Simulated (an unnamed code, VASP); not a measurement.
## Two plane-wave programs on Si3As2

```
Si As
1.0
     4.29489    0.00000    0.00000
    -2.14744    3.71948    0.00000
     0.00000    0.00000    5.18568
Si As
3 2
Direct
  0.00000 0.00000 0.00000
  0.33333 0.66667 0.62500
  0.66667 0.33333 0.37500
  0.33333 0.66667 0.13800
  0.66667 0.33333 0.86200
```

Alike in both runs: task relaxation of cell and atoms; functional PBE; k mesh 6 × 6 × 4; occupations gaussian, width 0.1 eV; no spin polarisation.

|  | VASP | unnamed code |
| --- | --- | --- |
| version | VASP 6.6.1 | unnamed code |
| potentials or method | VASP PAW PBE potentials, release 64 (Si, As), cutoff 600 eV | scalar-relativistic, plane waves, PAW |
| valence electrons in the cell | 22 | 42 |

VASP gave:

- gap on the k mesh at the Fermi level, each at its own relaxed structure (eV): none
- relaxed volume (Å³/atom): 19.47
- relaxed length of the cell vector where the two differ most in proportion (Å): 6.130

Problem. What did the unnamed code give for the same quantities?

Solution. gap on the k mesh at the Fermi level, each at its own relaxed structure (eV): none; relaxed volume (Å³/atom): 19.00; relaxed length of the cell vector where the two differ most in proportion (Å): 5.348.

A gap of «none» marks a metal or a gap that the smearing closes. One of these differences is far larger than is usual between the two programs; its cause wasn't traced. VASP's potentials hold 22 valence electrons a cell and the unnamed code's 42, so a difference there can come from the potentials and not from the codes.

Noted on VASP's run: the volume moved by over 15 %.

Run times:

- unnamed code: 48 s of wall time on 1 thread of an Intel Xeon Platinum 8488C (Sapphire Rapids), started by `dft run input.yaml --threads 1 --pin off --max-ram 2560MiB --backend cpu --events-out ev --progress --plain --runs-dir out`.

Each run was timed once on a host shared with other jobs, which can slow it. The unnamed code's time covers its whole relaxation, of 13 steps. The unnamed code was a development build.
